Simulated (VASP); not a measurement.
Write the native input for VASP 6.6.1 that does the following.

* Task: single point
* Functional: PBEsol
* Potentials or basis: VASP PAW PBE potentials, release 64 (Te)
* Cutoff: 500 eV
* k mesh: 9 × 9 × 6
* Occupations: fermi-dirac, width 0.05 eV
* Spin: no spin polarisation
* Dipole correction: no
* Further INCAR settings: ALGO = Normal; EDIFF = 1e-06; NBANDS = 16

The structure of Te lies in POSCAR:

```
Te
1.0
    4.3169774864      0.0000000000      0.0000000000
   -2.1584887432      3.7386121708      0.0000000000
    0.0000000000      0.0000000000      5.9564038022
Te
3
Direct
    0.2839420258      0.0000000000      0.3333333333
    0.0000000000      0.2839420258      0.6666666667
    0.7160579742      0.7160579742      0.0000000000
```

The input as run:

INCAR

```
SYSTEM = Te
  PREC = Accurate
  ENCUT = 500
  EDIFF = 1E-6
  ISMEAR = -1
  SIGMA = 0.05
  LREAL = .FALSE.
  LASPH = .TRUE.
  NELM = 120
  ALGO = Normal
  ISIF = 2
  LWAVE = .FALSE.
  LCHARG = .FALSE.
  GGA = PS
  NBANDS = 16
  GGA_COMPAT = .FALSE.
```

KPOINTS

```
regular mesh
0
G
  9 9 6
  0 0 0
```

Potentials or basis: VASP PAW PBE potentials, release 64 (Te).

Launch:

```bash
$ cat potpaw_PBE.64/Te/POTCAR > POTCAR
$ mpirun -np 1 vasp_std > vasp.out
```

It gave:

- Pressure: 0.1 GPa
- Largest force: 0.015 eV/Å
- Band gap on the k mesh: zero (filled and empty bands touch)

Caveat: the PAW data sets were made with another functional, which shifts forces and pressure a little; spin-orbit coupling is left out, which moves the levels of the heavy elements.

Wall time 61 s on 1 thread of Intel(R) Xeon(R) Processor (Emerald Rapids), with other jobs on the host, peak memory 0.25 GiB.
